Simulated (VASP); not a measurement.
# BaS (Fm-3m) in VASP: further runs

BaS is run at these levels: PBE; tasks: single point.

All numbers are computed with VASP 6.6.1; they aren't measurements. Logs are shortened: lines on timing, memory, paths and dates and some standing lists are left out, and cuts for length are marked.

**1. The cell of the first run**

It takes space group Fm-3m (No. 225, cubic). The conventional cell has a = 6.315 Å, b = 6.315 Å, c = 6.315 Å, α = 90.00°, β = 90.00°, γ = 90.00°. Ba (site symmetry m-3m) has 6 S at 3.16 Å within 4.2 Å. Within 4.2 Å of S (site symmetry m-3m) lie 6 Ba at 3.16 Å.

**2. Single point, PBE (31.48 Å³/atom)**

Input file INCAR:

```
SYSTEM = BaS
  PREC = Accurate
  ENCUT = 500
  EDIFF = 1E-6
  ISMEAR = 0
  SIGMA = 0.01
  LREAL = .False.
  LASPH = .True.
  NELM = 120
  ALGO = Normal
  ISIF = 2
  LWAVE = .False.
  LCHARG = .False.
  GGA = PE
  NBANDS = 15
  GGA_COMPAT = .False.
```

Input file KPOINTS:

```
Automatic mesh
0
Gamma
  4 4 4
  0 0 0
```

Input file POSCAR:

```
BaS
1.0
    0.0000000000      3.1575020142      3.1575020142
    3.1575020142      0.0000000000      3.1575020142
    3.1575020142      3.1575020142      0.0000000000
Ba S
1 1
Direct
    0.0000000000      0.0000000000      0.0000000000
    0.5000000000      0.5000000000      0.5000000000
```

Potentials or basis: VASP PAW PBE potentials, release 64 (Ba_sv, S).

Command:

```console
cat potpaw_PBE.64/Ba_sv/POTCAR potpaw_PBE.64/S/POTCAR > POTCAR
mpirun -np 1 vasp_std > vasp.out
```

OUTCAR:

```text
SYSTEM = BaS
   PREC = Accurate
   ENCUT = 500
   EDIFF = 1E-6
   ISMEAR = 0
   LREAL = .False.
   LASPH = .True.
   NELM = 120
   ISIF = 2
   GGA = PE

 ion  position               nearest neighbor table
   1  0.000  0.000  0.000-   2 3.16   2 3.16   2 3.16   2 3.16   2 3.16   2 3.16
   2  0.500  0.500  0.500-   1 3.16   1 3.16   1 3.16   1 3.16   1 3.16   1 3.16

  LATTYP: Found a face centered cubic cell.
 ALAT       =     6.3150040284

  Lattice vectors:

 A1 = (   0.0000000000,   3.1575020142,   3.1575020142)
 A2 = (   3.1575020142,   0.0000000000,   3.1575020142)
 A3 = (   3.1575020142,   3.1575020142,   0.0000000000)

Analysis of symmetry for initial positions (statically):
=====================================================================
 Subroutine PRICEL returns:
 Original cell was already a primitive cell.

 Routine SETGRP: Setting up the symmetry group for a
 face centered cubic supercell.

 Subroutine GETGRP returns: Found 48 space group operations
 (whereof 48 operations were pure point group operations)
 out of a pool of 48 trial point group operations.

The static configuration has the point symmetry O_h .

Analysis of symmetry for dynamics (positions and initial velocities):
=====================================================================
 Subroutine PRICEL returns:
 Original cell was already a primitive cell.

 Routine SETGRP: Setting up the symmetry group for a
 face centered cubic supercell.

 Subroutine GETGRP returns: Found 48 space group operations
 (whereof 48 operations were pure point group operations)
 out of a pool of 48 trial point group operations.

The dynamic configuration has the point symmetry O_h .

 Subroutine INISYM returns: Found 48 space group operations
 (whereof 48 operations are pure point group operations),
 and found     1 'primitive' translations

----------------------------------------------------------------------------------------

                                     Primitive cell

  volume of cell :      62.9594

  direct lattice vectors                    reciprocal lattice vectors
     0.000000000  3.157502014  3.157502014    -0.158353026  0.158353026  0.158353026
     3.157502014  0.000000000  3.157502014     0.158353026 -0.158353026  0.158353026
     3.157502014  3.157502014  0.000000000     0.158353026  0.158353026 -0.158353026

  length of vectors
     4.465382172  4.465382172  4.465382172     0.274275487  0.274275487  0.274275487

  position of ions in fractional coordinates (direct lattice)
     0.000000000  0.000000000  0.000000000
     0.500000000  0.500000000  0.500000000

  ion indices of the primitive-cell ions
   primitive index   ion index
                 1           1
                 2           2

----------------------------------------------------------------------------------------

 KPOINTS: Automatic mesh

Automatic generation of k-mesh.
 Grid dimensions read from file:
 generate k-points for:    4    4    4

 Generating k-lattice:

  Cartesian coordinates                     Fractional coordinates (reciprocal lattice)
    -0.039588257  0.039588257  0.039588257     0.250000000  0.000000000  0.000000000
     0.039588257 -0.039588257  0.039588257     0.000000000  0.250000000  0.000000000
     0.039588257  0.039588257 -0.039588257     0.000000000  0.000000000  0.250000000

  Length of vectors
     0.068568872  0.068568872  0.068568872

  Shift w.r.t. Gamma in fractional coordinates (k-lattice)
     0.000000000  0.000000000  0.000000000

 Subroutine IBZKPT returns following result:
 ===========================================

 Found      8 irreducible k-points:

 Following reciprocal coordinates:
            Coordinates               Weight
  0.000000  0.000000  0.000000      1.000000
  0.250000  0.000000  0.000000      8.000000
  0.500000  0.000000  0.000000      4.000000
  0.250000  0.250000  0.000000      6.000000
  0.500000  0.250000  0.000000     24.000000
 -0.250000  0.250000  0.000000     12.000000
  0.500000  0.500000  0.000000      3.000000
 -0.250000  0.500000  0.250000      6.000000
   k-points           NKPTS =      8   k-points in BZ     NKDIM =      8   number of bands    NBANDS=     15
   number of dos      NEDOS =    301   number of ions     NIONS =      2
   total plane-waves  NPLWV =  46656
   dimension x,y,z NGX =    36 NGY =   36 NGZ =   36
   dimension x,y,z NGXF=    72 NGYF=   72 NGZF=   72
   ions per type =               1   1
   NGX,Y,Z   is equivalent  to a cutoff of  13.40, 13.40, 13.40 a.u.
   NGXF,Y,Z  is equivalent  to a cutoff of  26.81, 26.81, 26.81 a.u.
 SYSTEM =  BaS
   PREC   = accura    normal or accurate (medium, high low for compatibility)
   ISTART =      0    job   : 0-new  1-cont  2-samecut
   ICHARG =      2    charge: 1-file 2-atom 10-const
   ISPIN  =      1    spin polarized calculation?
   LNONCOLLINEAR =      F non collinear calculations
   LSORBIT =      F    spin-orbit coupling
   LASPH  =      T    aspherical Exc in radial PAW
   ENCUT  =  500.0 eV  36.75 Ry    6.06 a.u.   8.14  8.14  8.14*2*pi/ulx,y,z
   NELM   =    120;   NELMIN=  2; NELMDL= -5     # of ELM steps
   EDIFF  = 0.1E-05   stopping-criterion for ELM
   LREAL  =      F    real-space projection
   EDIFFG = 0.1E-04   stopping-criterion for IOM
   NSW    =      0    number of steps for IOM
   IBRION =     -1    ionic relax: 0-MD 1-quasi-New 2-CG
   NFREE  =      0    steps in history (QN), initial steepest desc. (CG)
   ISIF   =      2    stress and relaxation
   ISYM   =      2    0-nonsym 1-usesym 2-fastsym
   POTIM  = 0.5000    time-step for ionic-motion
   TEBEG  =    0.0;   TEEND  =   0.0 temperature during run
   PSTRESS=    0.0 pullay stress
   NELECT =      16.0000    total number of electrons
   NUPDOWN=      -1.0000    fix difference up-down
   EMIN   =  10.00;   EMAX   =-10.00  energy-range for DOS
   EFERMI =   0.00;   METHOD = LEGACY
   ISMEAR =     0;   SIGMA  =   0.01  broadening in eV -4-tet -1-fermi 0-gaus
   EFERMI_NEDOS =   21; number of points for ismear=-14 and -15
   IALGO  =     38    algorithm
   IMIX   =      4    mixing-type and parameters
     AMIX     =   0.40;   BMIX     =  1.00
     AMIX_MAG =   1.60;   BMIX_MAG =  1.00
  volume/ion in A,a.u.               =      31.48       212.44
  Fermi-wavevector in a.u.,A,eV,Ry     =   1.036958  1.959567 14.630100  1.075282
  Thomas-Fermi vector in A             =   2.171373
   LORBIT       =      0    0 simple, 1 ext, 2 COOP (PROOUT), +10 PAW based schemes
   GGA     = PE    functional components
   LHFCALC =     F    Hartree Fock is set to
   AEXX    =    0.0000 exact exchange contribution
   IVDW    =     0    specifies the selected vdW correction
   LEPSILON=     F    determine dielectric tensor
   LRPA    =     F    only Hartree local field effects (RPA)
 non-spin polarized calculation
 Gauss-broadening in eV      SIGMA  =   0.01
  energy-cutoff  :      500.00
  volume of cell :       62.96
 maximum number of plane-waves:      1639
 NGX is ok and might be reduce to    36

 number of electron      15.9999998 magnetization

 Free energy of the ion-electron system (eV)
  ---------------------------------------------------
  ext. energy  EPLUGINS =         0.00000000
  ---------------------------------------------------
  free energy    TOTEN  =       -10.14733788 eV

  energy without entropy =      -10.14733788  energy(sigma->0) =      -10.14733788

 E-fermi :   1.7831     XC(G=0):  -8.7673

 val. band max:        1.6429718779   @ k =   0.0000   0.0000   0.0000
 cond. band min:       3.6825364700   @ k =   0.5000   0.5000   0.0000
 fundamental gap:      2.0395645921
 Fermi energy:         1.7830650197

 k-point     1 :       0.0000    0.0000    0.0000
  band No.  band energies     occupation
      1     -24.3352      2.00000
      2      -9.3856      2.00000
      3      -9.3856      2.00000
      4      -9.3856      2.00000
      5      -8.7702      2.00000
      6       1.6430      2.00000
      7       1.6430      2.00000
      8       1.6430      2.00000
      9       5.4094      0.00000
     10       5.5063      0.00000
     11       5.5063      0.00000
     12       5.5063      0.00000
     13       6.4688      0.00000
     14       6.4688      0.00000
     15      10.4312      0.00000

 k-point     2 :       0.2500    0.0000    0.0000
  band No.  band energies     occupation
      1     -24.3087      2.00000
      2     -10.2364      2.00000
      3      -9.4068      2.00000
      4      -9.4068      2.00000
      5      -7.8710      2.00000
      6       0.4520      2.00000
      7       0.9734      2.00000
      8       0.9734      2.00000
      9       5.7673      0.00000
     10       6.4293      0.00000
     11       6.4293      0.00000
     12       7.2301      0.00000
     13       8.1499      0.00000
     14       8.1499      0.00000
     15      12.4130      0.00000

 k-point     3 :       0.5000    0.0000    0.0000
  band No.  band energies     occupation
      1     -24.2819      2.00000
      2     -10.6809      2.00000
      3      -9.4275      2.00000
      4      -9.4275      2.00000
      5      -7.3700      2.00000
      6      -0.3708      2.00000
      7       0.4868      2.00000
      8       0.4868      2.00000
      9       7.2985      0.00000
     10       7.4342      0.00000
     11       8.0737      0.00000
     12       8.0737      0.00000
     13      10.7122      0.00000
     14      10.7122      0.00000
     15      10.8548      0.00000

 k-point     4 :       0.2500    0.2500    0.0000
  band No.  band energies     occupation
      1     -24.3005      2.00000
      2     -10.0864      2.00000
      3      -9.4950      2.00000
      4      -9.4950      2.00000
      5      -8.0736      2.00000
      6       0.2971      2.00000
      7       1.4781      2.00000
      8       1.4781      2.00000
      9       4.3946      0.00000
     10       6.5041      0.00000
     11       6.9875      0.00000
     12       7.4657      0.00000
     13       7.4657      0.00000
     14      10.0510      0.00000
     15      13.2315      0.00000

 k-point     5 :       0.5000    0.2500    0.0000
  band No.  band energies     occupation
      1     -24.2742      2.00000
      2     -10.3318      2.00000
      3      -9.6292      2.00000
      4      -9.5168      2.00000
      5      -7.9095      2.00000
      6       0.4232      2.00000
      7       0.8733      2.00000
      8       0.9684      2.00000
      9       5.0712      0.00000
     10       7.7542      0.00000
     11       8.5583      0.00000
     12       8.7154      0.00000
     13       8.8812      0.00000
     14      10.3192      0.00000
     15      10.6052      0.00000

 k-point     6 :      -0.2500    0.2500    0.0000
  band No.  band energies     occupation
      1     -24.2826      2.00000
      2     -10.4064      2.00000
      3      -9.6361      2.00000
      4      -9.4293      2.00000
      5      -7.6744      2.00000
      6       0.0021      2.00000
      7       0.5767      2.00000
      8       1.1864      2.00000
      9       6.1929      0.00000
     10       7.0254      0.00000
     11       7.0926      0.00000
     12       7.8181      0.00000
     13       9.5335      0.00000
     14      10.7228      0.00000
     15      11.7956      0.00000

 k-point     7 :       0.5000    0.5000    0.0000
  band No.  band energies     occupation
      1     -24.2665      2.00000
      2      -9.9346      2.00000
      3      -9.6025      2.00000
      4      -9.6025      2.00000
      5      -8.6844      2.00000
      6       1.1612      2.00000
      7       1.5256      2.00000
      8       1.5256      2.00000
      9       3.6825      0.00000
     10       7.6572      0.00000
     11       7.8752      0.00000
     12       9.3149      0.00000
     13       9.3149      0.00000
     14       9.4783      0.00000
     15      10.3984      0.00000

 k-point     8 :      -0.2500    0.5000    0.2500
  band No.  band energies     occupation
      1     -24.2659      2.00000
      2     -10.0198      2.00000
      3      -9.7725      2.00000
      4      -9.7725      2.00000
      5      -8.0398      2.00000
      6       0.4672      2.00000
      7       1.1700      2.00000
      8       1.1700      2.00000
      9       5.9542      0.00000
     10       5.9542      0.00000
     11       8.1088      0.00000
     12       8.6748      0.00000
     13       9.3420      0.00000
     14      11.4991      0.00000
     15      12.5386      0.00000

------------------------ aborting loop because EDIFF is reached ----------------------------------------

  FORCE on cell =-STRESS in cart. coord.  units (eV):
  Direction    XX          YY          ZZ          XY          YZ          ZX
  --------------------------------------------------------------------------------------
  -------------------------------------------------------------------------------------
  Total        1.2710245      1.2710245      1.2710245      0.0000000      0.0000000     -0.0000000
  in kB       32.3447358     32.3447358     32.3447358      0.0000000      0.0000000     -0.0000000
  external PRESSURE =      32.3447358 kB  Pullay stress =       0.0000000 kB

 VOLUME and BASIS-vectors are now :
 -----------------------------------------------------------------------------
  energy-cutoff  :      500.00
  volume of cell :       62.96
      direct lattice vectors                 reciprocal lattice vectors
     0.000000000  3.157502014  3.157502014    -0.158353026  0.158353026  0.158353026
     3.157502014  0.000000000  3.157502014     0.158353026 -0.158353026  0.158353026
     3.157502014  3.157502014  0.000000000     0.158353026  0.158353026 -0.158353026

 POSITION                                       TOTAL-FORCE (eV/Angst)
 -----------------------------------------------------------------------------------
      0.00000      0.00000      0.00000         0.000000      0.000000      0.000000
      3.15750      3.15750      3.15750        -0.000000     -0.000000     -0.000000
 -----------------------------------------------------------------------------------
    total drift:                                0.000000      0.000000      0.000000

  FREE ENERGIE OF THE ION-ELECTRON SYSTEM (eV)
  ---------------------------------------------------
  free  energy   TOTEN  =       -10.1473378824 eV

  energy  without entropy=      -10.1473378824  energy(sigma->0) =      -10.14733788
```

It took 8.3 s on 1 thread of Intel Xeon Platinum 8488C (Sapphire Rapids), shared host; peak memory 0.19 GiB.

Results:

```yaml
Free_energy: -10.1473 eV
Pressure: 3.2 GPa
Band_gap_on_the_k_mesh: 2.04 eV (least direct gap 2.16 eV)
```

Levels at points of the mesh, in eV from the valence-band top:
```
           k point  band 5  band 6  band 7  band 8  band 9  band 10  band 11  band 12
(0.00, 0.00, 0.00)  -10.41    0.00    0.00    0.00    3.77     3.86     3.86     3.86
(0.50, 0.00, 0.00)   -9.01   -2.01   -1.16   -1.16    5.66     5.79     6.43     6.43
(0.50, 0.50, 0.00)  -10.33   -0.48   -0.12   -0.12    2.04     6.01     6.23     7.67
```

Caveat: the k points lie up to 0.43 Å⁻¹ apart; spin-orbit coupling is left out, which moves the levels of the heavy elements.

**3. Single point, PBE (29.82 Å³/atom)**

This run uses another cell than the first one, of 29.82 Å³/atom.

Input file INCAR:

```
ALGO     = Normal         # electronic algorithm
EDIFF    = 1E-6           # SCF threshold, eV
ENCUT    = 500            # plane-wave cutoff, eV
GGA      = PE             # functional
GGA_COMPAT= False        
ISIF     = 2              # what is computed and relaxed
ISMEAR   = 0              # smearing method
LASPH    = True           # aspherical terms in the spheres
LCHARG   = False          # write CHGCAR
LREAL    = False          # projectors in reciprocal space
LWAVE    = False          # write WAVECAR
NBANDS   = 15             # bands
NELM     = 120            # most SCF steps
PREC     = Accurate       # precision mode
SIGMA    = 0.01           # smearing width, eV
```

Input file KPOINTS:

```
k-points
0
Gamma
  4 4 4
```

Input file POSCAR:

```
BaS
1.0
    0.0000000000      3.1011059504      3.1011059504
    3.1011059504      0.0000000000      3.1011059504
    3.1011059504      3.1011059504      0.0000000000
Ba S
1 1
Direct
    0.0000000000      0.0000000000      0.0000000000
    0.5000000000      0.5000000000      0.5000000000
```

Potentials or basis: VASP PAW PBE potentials, release 64 (Ba_sv, S).

Command:

```console
cat potpaw_PBE.64/Ba_sv/POTCAR potpaw_PBE.64/S/POTCAR > POTCAR
mpirun -np 1 vasp_std > vasp.out
```

Run time: 5.5 s. Hardware: 1 thread of Intel Xeon Platinum 8488C (Sapphire Rapids), shared host; peak memory 0.17 GiB.

The run converged. Its results:

* Free energy: -10.0466 eV
* Pressure: 6.6 GPa
* Band gap on the k mesh: 1.93 eV (least direct gap 2.00 eV)

Levels at points of the mesh, in eV from the valence-band top:
```tsv
k point	band 6	band 7	band 8	band 9	band 10	band 11
(0.00, 0.00, 0.00)	0.00	0.00	0.00	3.85	3.85	3.85
(0.50, 0.00, 0.00)	-2.14	-1.27	-1.27	5.84	5.95	6.63
(0.50, 0.50, 0.00)	-0.40	-0.08	-0.08	1.93	6.14	6.58
```

Caveat: the k points lie up to 0.44 Å⁻¹ apart; spin-orbit coupling is left out, which moves the levels of the heavy elements.
